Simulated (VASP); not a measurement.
# TmB3Au in VASP: further runs

Runs on TmB3Au. Level: PBE. Tasks: single point, relaxation of cell and atoms.

All numbers are computed with VASP 6.6.1; they aren't measurements. Logs are shortened: lines on timing, memory, paths and dates and some standing lists are left out, and cuts for length are marked.

## (1) The cell of the first run

The typed cell holds 10 atoms: a = 6.721 Å, b = 6.721 Å, c = 6.721 Å, α = 123.17°, β = 123.17°, γ = 84.59°.

The cell was generated, and may not be a known phase.

## (2) Single point, PBE

Contents of INCAR:

```
PREC = Accurate ; ENCUT = 500
EDIFF = 1E-6 ; ISMEAR = 0
SIGMA = 0.2 ; LREAL = F
LASPH = T ; NELM = 200
ALGO = Normal ; ISIF = 2
LWAVE = F ; LCHARG = F
GGA = PE ; NBANDS = 40
GGA_COMPAT = F ; LMAXMIX = 6
```

Contents of KPOINTS:

```
regular mesh
0
Gamma
  5 5 5
```

Contents of POSCAR:

```
TmB3Au
1.0
   -3.1983944983      3.1983944983      4.9714143612
    3.1983944983     -3.1983944983      4.9714143612
    3.1983944983      3.1983944983     -4.9714143612
Tm B Au
2 6 2
Direct
    0.5000000000      0.5000000000      0.0000000000
    0.0000000000      0.0000000000      0.0000000000
    0.2500141471      0.2500141471      0.5000282942
    0.7499858529      0.7499858529      0.4999717058
    0.2500141471      0.7499858529      0.0000000000
    0.7499858529      0.2500141471      0.0000000000
    0.7500328738      0.7500328738      0.0000000000
    0.2499671262      0.2499671262      0.0000000000
    0.5000000000      0.0000000000      0.5000000000
    0.0000000000      0.5000000000      0.5000000000
```

Potentials or basis: VASP PAW PBE potentials, release 64 (Tm_3, B, Au), 4f in core.

On the command line:

```
cat potpaw_PBE.64/Tm_3/POTCAR potpaw_PBE.64/B/POTCAR potpaw_PBE.64/Au/POTCAR > POTCAR
mpirun -np 1 vasp_std > vasp.out
```

OUTCAR:

```text
PREC = Accurate
   ENCUT = 500
   EDIFF = 1E-6
   ISMEAR = 0
   LREAL = F
   LASPH = T
   NELM = 200
   ISIF = 2
   GGA = PE

 ion  position               nearest neighbor table
   1  0.500  0.500  0.000-   5 2.26   6 2.26   3 2.26   4 2.26   7 2.49   8 2.49   9 3.20  10 3.20
                             9 3.20  10 3.20
   2  0.000  0.000  0.000-   3 2.26   4 2.26   6 2.26   5 2.26   8 2.49   7 2.49  10 3.20   9 3.20
                            10 3.20   9 3.20
   3  0.250  0.250  0.500-   1 2.26   9 2.26  10 2.26   2 2.26
   4  0.750  0.750  0.500-   1 2.26   9 2.26  10 2.26   2 2.26
   5  0.250  0.750  0.000-   1 2.26   9 2.26  10 2.26   2 2.26
   6  0.750  0.250  0.000-   1 2.26  10 2.26   9 2.26   2 2.26
   7  0.750  0.750  0.000-   2 2.49   1 2.49
   8  0.250  0.250  0.000-   2 2.49   1 2.49
   9  0.500  0.000  0.500-   3 2.26   4 2.26   6 2.26   5 2.26   1 3.20   2 3.20   1 3.20   2 3.20

  10  0.000  0.500  0.500-   3 2.26   4 2.26   5 2.26   6 2.26   1 3.20   2 3.20   2 3.20   1 3.20

  LATTYP: Found a body centered tetragonal cell.
 ALAT       =     6.3967889966
 C/A-ratio  =     1.5543468337

  Lattice vectors:

 A1 = (  -3.1983944983,   3.1983944983,   4.9714143612)
 A2 = (   3.1983944983,  -3.1983944983,   4.9714143612)
 A3 = (   3.1983944983,   3.1983944983,  -4.9714143612)

Analysis of symmetry for initial positions (statically):
=====================================================================
 Subroutine PRICEL returns:
 Original cell was already a primitive cell.

 Routine SETGRP: Setting up the symmetry group for a
 body centered tetragonal supercell.

 Subroutine GETGRP returns: Found 16 space group operations
 (whereof 16 operations were pure point group operations)
 out of a pool of 16 trial point group operations.

The static configuration has the point symmetry D_4h.

Analysis of symmetry for dynamics (positions and initial velocities):
=====================================================================
 Subroutine PRICEL returns:
 Original cell was already a primitive cell.

 Routine SETGRP: Setting up the symmetry group for a
 body centered tetragonal supercell.

 Subroutine GETGRP returns: Found 16 space group operations
 (whereof 16 operations were pure point group operations)
 out of a pool of 16 trial point group operations.

The dynamic configuration has the point symmetry D_4h.

 Subroutine INISYM returns: Found 16 space group operations
 (whereof 16 operations are pure point group operations),
 and found     1 'primitive' translations

----------------------------------------------------------------------------------------

                                     Primitive cell

  volume of cell :     203.4249

  direct lattice vectors                    reciprocal lattice vectors
    -3.198394498  3.198394498  4.971414361     0.000000000  0.156328433  0.100575000
     3.198394498 -3.198394498  4.971414361     0.156328433  0.000000000  0.100575000
     3.198394498  3.198394498 -4.971414361     0.156328433  0.156328433  0.000000000

  length of vectors
     6.721191523  6.721191523  6.721191523     0.185886819  0.185886819  0.221081790

  position of ions in fractional coordinates (direct lattice)
     0.500000000  0.500000000  0.000000000
     0.000000000  0.000000000  0.000000000
     0.250014147  0.250014147  0.500028294
     0.749985853  0.749985853  0.499971706
     0.250014147  0.749985853  0.000000000
     0.749985853  0.250014147  0.000000000
     0.750032874  0.750032874  0.000000000
     0.249967126  0.249967126  0.000000000
     0.500000000  0.000000000  0.500000000
     0.000000000  0.500000000  0.500000000

  ion indices of the primitive-cell ions
   primitive index   ion index
                 1           1
                 2           2
                 3           3
                 4           4
                 5           5
                 6           6
                 7           7
                 8           8
                 9           9
                10          10

----------------------------------------------------------------------------------------

 KPOINTS: regular mesh

Automatic generation of k-mesh.
 Grid dimensions read from file:
 generate k-points for:    5    5    5

 Generating k-lattice:

  Cartesian coordinates                     Fractional coordinates (reciprocal lattice)
     0.000000000  0.031265687  0.020115000     0.200000000  0.000000000  0.000000000
     0.031265687  0.000000000  0.020115000     0.000000000  0.200000000  0.000000000
     0.031265687  0.031265687  0.000000000     0.000000000  0.000000000  0.200000000

  Length of vectors
     0.037177364  0.037177364  0.044216358

  Shift w.r.t. Gamma in fractional coordinates (k-lattice)
     0.000000000  0.000000000  0.000000000

 Subroutine IBZKPT returns following result:
 ===========================================

 Found     18 irreducible k-points:

 Following reciprocal coordinates:
            Coordinates               Weight
  0.000000  0.000000  0.000000      1.000000
  0.200000  0.000000  0.000000      8.000000
  0.400000  0.000000  0.000000      8.000000
  0.200000  0.200000  0.000000      8.000000
  0.400000  0.200000  0.000000     16.000000
 -0.400000  0.200000  0.000000     16.000000
[... 10 lines left out ...]
 -0.400000  0.400000  0.400000      4.000000
 -0.400000 -0.400000  0.400000      2.000000
   k-points           NKPTS =     18   k-points in BZ     NKDIM =     18   number of bands    NBANDS=     40
   number of dos      NEDOS =    301   number of ions     NIONS =     10
   total plane-waves  NPLWV = 125000
   dimension x,y,z NGX =    50 NGY =   50 NGZ =   50
   dimension x,y,z NGXF=   100 NGYF=  100 NGZF=  100
   ions per type =               2   6   2
   NGX,Y,Z   is equivalent  to a cutoff of  12.37, 12.37, 12.37 a.u.
   NGXF,Y,Z  is equivalent  to a cutoff of  24.73, 24.73, 24.73 a.u.
 SYSTEM =  unknown system
   PREC   = accura    normal or accurate (medium, high low for compatibility)
   ISTART =      0    job   : 0-new  1-cont  2-samecut
   ICHARG =      2    charge: 1-file 2-atom 10-const
   ISPIN  =      1    spin polarized calculation?
   LNONCOLLINEAR =      F non collinear calculations
   LSORBIT =      F    spin-orbit coupling
   LASPH  =      T    aspherical Exc in radial PAW
   ENCUT  =  500.0 eV  36.75 Ry    6.06 a.u.  12.25 12.25 12.25*2*pi/ulx,y,z
   NELM   =    200;   NELMIN=  2; NELMDL= -5     # of ELM steps
   EDIFF  = 0.1E-05   stopping-criterion for ELM
   LREAL  =      F    real-space projection
   EDIFFG = 0.1E-04   stopping-criterion for IOM
   NSW    =      0    number of steps for IOM
   IBRION =     -1    ionic relax: 0-MD 1-quasi-New 2-CG
   NFREE  =      0    steps in history (QN), initial steepest desc. (CG)
   ISIF   =      2    stress and relaxation
   ISYM   =      2    0-nonsym 1-usesym 2-fastsym
   POTIM  = 0.5000    time-step for ionic-motion
   TEBEG  =    0.0;   TEEND  =   0.0 temperature during run
   PSTRESS=    0.0 pullay stress
   NELECT =      58.0000    total number of electrons
   NUPDOWN=      -1.0000    fix difference up-down
   EMIN   =  10.00;   EMAX   =-10.00  energy-range for DOS
   EFERMI =   0.00;   METHOD = LEGACY
   ISMEAR =     0;   SIGMA  =   0.20  broadening in eV -4-tet -1-fermi 0-gaus
   EFERMI_NEDOS =   21; number of points for ismear=-14 and -15
   IALGO  =     38    algorithm
   IMIX   =      4    mixing-type and parameters
     AMIX     =   0.40;   BMIX     =  1.00
     AMIX_MAG =   1.60;   BMIX_MAG =  1.00
  volume/ion in A,a.u.               =      20.34       137.28
  Fermi-wavevector in a.u.,A,eV,Ry     =   1.077497  2.036174 15.796367  1.161000
  Thomas-Fermi vector in A             =   2.213411
   LORBIT       =      0    0 simple, 1 ext, 2 COOP (PROOUT), +10 PAW based schemes
   GGA     = PE    functional components
   LHFCALC =     F    Hartree Fock is set to
   AEXX    =    0.0000 exact exchange contribution
   IVDW    =     0    specifies the selected vdW correction
   LEPSILON=     F    determine dielectric tensor
   LRPA    =     F    only Hartree local field effects (RPA)
 non-spin polarized calculation
 Gauss-broadening in eV      SIGMA  =   0.20
  energy-cutoff  :      500.00
  volume of cell :      203.42
 maximum number of plane-waves:      5191
 NGX is ok and might be reduce to    50

 number of electron      58.0000002 magnetization

 Free energy of the ion-electron system (eV)
  ---------------------------------------------------
  ext. energy  EPLUGINS =         0.00000000
  ---------------------------------------------------
  free energy    TOTEN  =       -40.09918983 eV

  energy without entropy =      -39.98913547  energy(sigma->0) =      -40.04416265

 E-fermi :   1.6424     XC(G=0):  -9.0491

 val. band max:        1.6343024680   @ k =  -0.2000   0.2000   0.2000
 cond. band min:       1.6456187652   @ k =  -0.4000  -0.4000   0.2000
 fundamental gap:      0.0113162972
 Fermi energy:         1.6424357517

 k-point     1 :       0.0000    0.0000    0.0000
  band No.  band energies     occupation
      1     -21.7335      2.00000
      2     -21.7335      2.00000
      3     -21.7159      2.00000
      4     -21.7159      2.00000
      5     -21.5857      2.00000
      6     -21.5851      2.00000
[... 32 lines left out ...]
     39       5.3857      0.00000
     40       5.4026      0.00000

 k-point     2 :       0.2000    0.0000    0.0000
  band No.  band energies     occupation
      1     -21.7342      2.00000
      2     -21.7319      2.00000
      3     -21.7201      2.00000
      4     -21.7177      2.00000
      5     -21.5858      2.00000
      6     -21.5852      2.00000
[... 677 lines left out ...]
     39       4.8123      0.00000
     40       6.5071      0.00000

 k-point    18 :      -0.4000   -0.4000    0.4000
  band No.  band energies     occupation
      1     -21.7346      2.00000
      2     -21.7346      2.00000
      3     -21.7150      2.00000
      4     -21.7150      2.00000
      5     -21.5930      2.00000
      6     -21.5783      2.00000
[... 32 lines left out ...]
     39       4.7433      0.00000
     40       6.0710      0.00000

------------------------ aborting loop because EDIFF is reached ----------------------------------------

  FORCE on cell =-STRESS in cart. coord.  units (eV):
  Direction    XX          YY          ZZ          XY          YZ          ZX
  --------------------------------------------------------------------------------------
  -------------------------------------------------------------------------------------
  Total        1.1818873      1.1818873      0.6946104      0.0000000      0.0000000      0.0000000
  in kB        9.3085630      9.3085630      5.4707626      0.0000000      0.0000000      0.0000000
  external PRESSURE =       8.0292962 kB  Pullay stress =       0.0000000 kB

 VOLUME and BASIS-vectors are now :
 -----------------------------------------------------------------------------
  energy-cutoff  :      500.00
  volume of cell :      203.42
      direct lattice vectors                 reciprocal lattice vectors
    -3.198394498  3.198394498  4.971414361     0.000000000  0.156328433  0.100575000
     3.198394498 -3.198394498  4.971414361     0.156328433  0.000000000  0.100575000
     3.198394498  3.198394498 -4.971414361     0.156328433  0.156328433  0.000000000

 POSITION                                       TOTAL-FORCE (eV/Angst)
 -----------------------------------------------------------------------------------
      0.00000      0.00000      4.97141        -0.000000     -0.000000     -0.000000
      0.00000      0.00000      0.00000        -0.000000      0.000000     -0.000000
      1.59929      1.59929      0.00000        -0.001547     -0.001547      0.000000
      1.59911      1.59911      4.97141         0.001547      0.001547     -0.000000
      1.59911     -1.59911      4.97141         0.001547     -0.001547     -0.000000
     -1.59911      1.59911      4.97141        -0.001547      0.001547      0.000000
      0.00000      0.00000      7.45745        -0.000000      0.000000     -0.002260
      0.00000      0.00000      2.48538        -0.000000     -0.000000      0.002260
      0.00000      3.19839      0.00000        -0.000000     -0.000000      0.000000
      3.19839      0.00000      0.00000        -0.000000      0.000000     -0.000000
 -----------------------------------------------------------------------------------
    total drift:                                0.000000      0.000000     -0.000000

  FREE ENERGIE OF THE ION-ELECTRON SYSTEM (eV)
  ---------------------------------------------------
  free  energy   TOTEN  =       -40.0991898270 eV

  energy  without entropy=      -39.9891354673  energy(sigma->0) =      -40.04416265
```

Wall time 3 min (1 thread of Intel Xeon Platinum 8559C (Emerald Rapids), shared host); peak memory 0.41 GiB.

Results:

```
Free energy            : -40.0992 eV
Pressure               : 0.8 GPa
Band gap on the k mesh : zero (bands 29 and 30 overlap by 1.16 eV)
```

Forces in eV/Å, atoms in the order of the input:
```
Tm   0.000  0.000  0.000
Tm   0.000  0.000  0.000
B   -0.002 -0.002  0.000
B    0.002  0.002  0.000
B    0.002 -0.002  0.000
B   -0.002  0.002  0.000
B    0.000  0.000 -0.002
B    0.000  0.000  0.002
Au   0.000  0.000  0.000
Au   0.000  0.000  0.000
```

Stress tensor (GPa, compression positive):
```
0.93 0.00 0.00
0.00 0.93 0.00
0.00 0.00 0.55
```

Caveat: spin-orbit coupling is left out, which moves the levels of the heavy elements; the 4f electrons are frozen in the core, so they carry no moment and show no levels. Spin polarisation is off, so any magnetic state and its effect on volume and gap are missing.

(Continued in part 2 of 2.)

The gap in the log of VASP goes by the Fermi energy; the results here count the filled bands.